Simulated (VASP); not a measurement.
# Cu7Hg4S4 (a cell with a defect) in VASP: single point with PBEsol

Aim: the single point of Cu7Hg4S4 (a cell with a defect) with PBEsol.

Program: VASP 6.6.1. These are calculated values, not measurements. Logs are shortened: lines on timing, memory, paths and dates and some standing lists are left out, and cuts for length are marked.

### 1 The cell of the first run

The cell holds a defect, 15 atoms: a = 6.614 Å, b = 7.506 Å, c = 6.165 Å, α = 90.85°, β = 89.07°, γ = 91.21°.

### 2 Single point, PBEsol, collinear spin

INCAR reads:

```
PREC     = Accurate       # precision mode
ENCUT    = 520            # plane-wave cutoff, eV
EDIFF    = 1E-6           # SCF threshold, eV
ISMEAR   = -1             # smearing method
SIGMA    = 0.1            # smearing width, eV
LREAL    = Auto         
LASPH    = True           # aspherical terms in the spheres
NELM     = 150            # most SCF steps
ALGO     = Normal         # electronic algorithm
ISIF     = 2              # what is computed and relaxed
LWAVE    = False          # write WAVECAR
LCHARG   = False          # write CHGCAR
ISPIN    = 2              # spin polarisation
MAGMOM   = 1 1 1 1 1 1 1 0 0 0 0 0 0 0 0 # initial moments
LORBIT   = 11             # projections on sites
LMAXMIX  = 4              # l up to which the mixer works
GGA      = PS             # functional
NBANDS   = 92             # bands
LUSENCCL = False
```

KPOINTS reads:

```
Automatic mesh
0
Gamma
  3 3 3
  0 0.5 0
```

POSCAR reads:

```
Cu7Hg4S4
1.0
    6.6133790000     -0.0689950000      0.0522760000
   -0.0801370000      7.5053520000     -0.0548990000
    0.0508640000     -0.0459890000      6.1648530000
Cu S Hg
7 4 4
Direct
    0.8972360000      0.6320560000      0.4080100000
    0.0881640000      0.3708340000      0.9112660000
    0.5936710000      0.1312020000      0.8990830000
    0.0852420000      0.3641760000      0.3065480000
    0.9200990000      0.6273360000      0.8007510000
    0.4196030000      0.8584330000      0.7968690000
    0.5795930000      0.1379730000      0.2935550000
    0.1066630000      0.8449720000      0.8861940000
    0.8831790000      0.1511170000      0.3773130000
    0.3932500000      0.3490490000      0.3829740000
    0.6052740000      0.6495470000      0.8810230000
    0.0257710000      0.9554640000      0.1815290000
    0.9727880000      0.0435810000      0.6867430000
    0.4711120000      0.4584950000      0.6901090000
    0.5279600000      0.5448250000      0.1868820000
```

Potentials or basis: VASP PAW PBE potentials, release 64 (Cu, S, Hg).

Command:

```sh
$ cat potpaw_PBE.64/Cu/POTCAR potpaw_PBE.64/S/POTCAR potpaw_PBE.64/Hg/POTCAR > POTCAR
$ mpirun -np 1 vasp_std > vasp.out
```

OUTCAR:

```text
PREC = Accurate
   ENCUT = 520
   EDIFF = 1E-6
   ISMEAR = -1
   LREAL = Auto
   LASPH = True
   NELM = 150
   ISIF = 2
   ISPIN = 2
   LORBIT = 11
   GGA = PS

 ion  position               nearest neighbor table
   1  0.897  0.632  0.408-   5 2.43   4 2.45  15 2.88  12 2.92
   2  0.088  0.371  0.911-   5 2.36   4 2.44  13 2.90  14 2.92
   3  0.594  0.131  0.899-   6 2.41   7 2.43  13 2.89  14 2.93
   4  0.085  0.364  0.307-  10 2.10   9 2.11   2 2.44   1 2.45  12 3.17  15 3.28
   5  0.920  0.627  0.801-   8 2.09  11 2.14   2 2.36   1 2.43  13 3.22  14 3.28
   6  0.420  0.858  0.797-  11 2.09   8 2.13   3 2.41  14 3.09
   7  0.580  0.138  0.294-   9 2.08  10 2.09   3 2.43  15 3.16
   8  0.107  0.845  0.886-  12 2.06   5 2.09   6 2.13  13 2.16
   9  0.883  0.151  0.377-   7 2.08   4 2.11  12 2.11  13 2.18
  10  0.393  0.349  0.383-   7 2.09  15 2.09   4 2.10  14 2.12
  11  0.605  0.650  0.881-  14 2.04   6 2.09  15 2.10   5 2.14
  12  0.026  0.955  0.182-   8 2.06   9 2.11   1 2.92  13 3.16   4 3.17  13 3.19
  13  0.973  0.044  0.687-   8 2.16   9 2.18   3 2.89   2 2.90  12 3.16  12 3.19   5 3.22
  14  0.471  0.458  0.690-  11 2.04  10 2.12   2 2.92   3 2.93   6 3.09  15 3.15  15 3.19   5 3.28

  15  0.528  0.545  0.187-  10 2.09  11 2.10   1 2.88  14 3.15   7 3.16  14 3.19   4 3.28

  LATTYP: Found a triclinic cell.
 ALAT       =     7.5059805810
 B/A-ratio  =     1.3187643050
 C/A-ratio  =     0.8213762730
 COS(alpha) =     0.0004236499
 COS(beta)  =     0.0148604474
 COS(gamma) =     0.7441443703

  Lattice vectors:

 A1 = (  -0.0801370000,   7.5053520000,  -0.0548990000)
 A2 = (   6.5332420000,   7.4363570000,  -0.0026230000)
 A3 = (  -0.0508640000,   0.0459890000,  -6.1648530000)

Analysis of symmetry for initial positions (statically):
=====================================================================
 Subroutine PRICEL returns:
 Original cell was already a primitive cell.

 Routine SETGRP: Setting up the symmetry group for a
 triclinic supercell.

 Subroutine GETGRP returns: Found  1 space group operations
 (whereof  1 operations were pure point group operations)
 out of a pool of  2 trial point group operations.

The static configuration has the point symmetry C_1 .

Analysis of symmetry for dynamics (positions and initial velocities):
=====================================================================
 Subroutine PRICEL returns:
 Original cell was already a primitive cell.
[... 1445 lines left out ...]
 k-point     1 :       0.0000    0.1667    0.0000
  band No.  band energies     occupation
      1     -13.2723      1.00000
      2     -12.8958      1.00000
      3     -11.7146      1.00000
      4     -11.3528      1.00000
      5      -7.4883      1.00000
      6      -7.1289      1.00000
[... 1235 lines left out ...]
     85       7.5818      0.00000
     86       7.7343      0.00000
 [bands above 86 left out]

------------------------ aborting loop because EDIFF is reached ----------------------------------------

  FORCE on cell =-STRESS in cart. coord.  units (eV):
  Direction    XX          YY          ZZ          XY          YZ          ZX
  --------------------------------------------------------------------------------------
  -------------------------------------------------------------------------------------
  Total       20.4015348     35.2221687     55.9000374      1.5999664      4.4263232     -0.3847874
  in kB      106.8454624    184.4630288    292.7556879      8.3792299     23.1812243     -2.0151809
  external PRESSURE =     194.6880597 kB  Pullay stress =       0.0000000 kB

 VOLUME and BASIS-vectors are now :
 -----------------------------------------------------------------------------
  energy-cutoff  :      520.00
  volume of cell :      305.93
      direct lattice vectors                 reciprocal lattice vectors
     6.613379000 -0.068995000  0.052276000     0.151235154  0.001605746 -0.001235809
    -0.080137000  7.505352000 -0.054899000     0.001382488  0.133260204  0.000982697
     0.050864000 -0.045989000  6.164853000    -0.001270115  0.001173087  0.162229100

 POSITION                                       TOTAL-FORCE (eV/Angst)
 -----------------------------------------------------------------------------------
      5.90386      4.66313      2.52753         0.062567     -0.006475     -0.257716
      0.59970      2.73525      5.60207         0.040028     -0.323728     -0.150633
      3.96139      0.90241      5.56655         0.015081      0.120519     -0.193300
      0.55015      2.71329      1.87429        -0.665455      1.222076     -0.428875
      6.07542      4.60807      4.95017         0.157217     -1.029089     -0.520939
      2.74673      6.37724      4.88739         0.203648      1.210306     -0.083801
      3.83694      0.98205      1.83245        -0.484590     -0.868565     -0.703939
      0.68276      6.29370      5.42244         3.766165     -4.921742     -3.397000
      5.84788      1.05590      2.36395        -2.711764      4.230897      0.395328
      2.59222      2.57499      2.36237        -3.646791     -5.600494     -0.502154
      3.99567      4.79280      5.42736         4.589649      6.912646      0.035178
      0.10310      7.16097      1.06799         0.378565     -1.018586      3.136874
      6.46485      0.22839      4.28213        -0.965360      1.740757      1.025230
      3.11400      3.37692      4.25388        -2.238267     -3.738866      0.152961
      3.45744      4.04408      1.14979         1.499307      2.070346      1.492785
 -----------------------------------------------------------------------------------
    total drift:                                0.005307     -0.004170      0.005150

  FREE ENERGIE OF THE ION-ELECTRON SYSTEM (eV)
  ---------------------------------------------------
  free  energy   TOTEN  =       -35.6990993557 eV

  energy  without entropy=      -35.5495205180  energy(sigma->0) =      -35.62430994

 total charge

# of ion       s       p       d       tot
------------------------------------------
    1        0.521   0.119   9.239   9.879
    2        0.522   0.124   9.240   9.886
    3        0.525   0.120   9.237   9.883
    4        0.463   0.424   9.234  10.122
    5        0.466   0.429   9.234  10.129
    6        0.446   0.377   9.261  10.085
    7        0.457   0.391   9.260  10.108
    8        1.325   2.487   0.000   3.812
    9        1.330   2.464   0.000   3.795
   10        1.323   2.498   0.000   3.822
   11        1.326   2.510   0.000   3.837
   12        0.927   0.671   9.372  10.970
   13        0.874   0.602   9.345  10.821
   14        0.922   0.710   9.372  11.004
   15        0.919   0.653   9.370  10.942
--------------------------------------------------
tot         12.346  14.580 102.166 129.092

 magnetization (x)

# of ion       s       p       d       tot
------------------------------------------
    1       -0.000   0.000   0.000   0.000
    2       -0.000   0.000   0.000   0.000
    3       -0.000   0.000   0.000   0.000
    4        0.000   0.000   0.000   0.000
    5        0.000   0.000   0.000   0.000
    6        0.000   0.000  -0.000   0.000
    7        0.000   0.000  -0.000   0.000
    8        0.000   0.000   0.000   0.000
    9        0.000   0.000   0.000   0.000
   10        0.000   0.000   0.000   0.000
   11        0.000   0.000   0.000   0.000
   12        0.000   0.000   0.000   0.000
   13        0.000   0.000   0.000   0.000
   14        0.000   0.000   0.000   0.000
   15        0.000   0.000   0.000   0.000
--------------------------------------------------
tot          0.000   0.000  -0.000   0.000
```

OSZICAR:

```text
N       E                     dE             d eps       ncg     rms          rms(c)
DAV:   1     0.171088941761E+04    0.17109E+04   -0.63453E+04  5152   0.203E+03
DAV:   2     0.261115283033E+03   -0.14498E+04   -0.13652E+04  5180   0.502E+02
DAV:   3    -0.131776549031E+02   -0.27429E+03   -0.25492E+03  5592   0.239E+02
[... 13 lines left out ...]
DAV:  17    -0.356990933848E+02    0.74204E-06   -0.96884E-05  6432   0.188E-01    0.217E-02
DAV:  18    -0.356991074206E+02   -0.14036E-04   -0.65475E-05  6736   0.115E-01    0.261E-02
DAV:  19    -0.356990994911E+02    0.79295E-05   -0.31888E-05  5216   0.852E-02    0.115E-02
DAV:  20    -0.356990989501E+02    0.54100E-06   -0.13162E-05  5760   0.400E-02    0.384E-03
DAV:  21    -0.356990993557E+02   -0.40558E-06   -0.34270E-06  4456   0.215E-02
   1 F= -.35699099E+02 E0= -.35624310E+02  d E =-.149579E+00  mag=     0.0012
```

stdout:

```text
Offloading initialized ...    1 GPUs detected
 POSCAR found type information on POSCAR CuS Hg
 POSCAR found :  3 types and      15 ions
 scaLAPACK will be used selectively (only on CPU)
 -----------------------------------------------------------------------------
|                                                                             |
|                                                                             |
|     You enforced a specific xc type in the INCAR file but a different       |
|     I HOPE YOU KNOW WHAT YOU ARE DOING!                                     |
|                                                                             |
 -----------------------------------------------------------------------------

 LDA part: xc-table for (Slater+PW92), standard interpolation
 POSCAR, INCAR and KPOINTS ok, starting setup
 FFT: planning ... GRIDC
 FFT: planning ... GRID_SOFT
 FFT: planning ... GRID
 WAVECAR not read
 entering main loop
```

Wall time 10 min (1 × NVIDIA H100 80GB with 1 thread of AMD EPYC 7R13 (Zen 3), shared host); peak memory 1.7 GiB.

What came out:

```
Free energy                                           : -35.6991 eV
Pressure                                              : 19.5 GPa
Largest force                                         : 8.298 eV/Å
Net moment                                            : 0.00 μB per cell
Valence electrons inside the program's atomic spheres : Cu 9.88, 9.89, 10.12, 10.13, 10.09, 10.11 (each value once); S 3.81, 3.79, 3.82, 3.84; Hg 10.97, 10.82, 11.00, 10.94
```

Forces on the atoms (eV/Å):
```
Cu   0.063 -0.006 -0.258
Cu   0.040 -0.324 -0.151
Cu   0.015  0.121 -0.193
Cu  -0.665  1.222 -0.429
Cu   0.157 -1.029 -0.521
Cu   0.204  1.210 -0.084
Cu  -0.485 -0.869 -0.704
S    3.766 -4.922 -3.397
S   -2.712  4.231  0.395
S   -3.647 -5.600 -0.502
S    4.590  6.913  0.035
Hg   0.379 -1.019  3.137
Hg  -0.965  1.741  1.025
Hg  -2.238 -3.739  0.153
Hg   1.499  2.070  1.493
```

Caveat: the PAW data sets were made with another functional, which shifts forces and pressure a little; spin-orbit coupling is left out, which moves the levels of the heavy elements. With open d or f shells a metallic result of PBEsol can be an artefact of self-interaction; +U or a hybrid may open a gap.
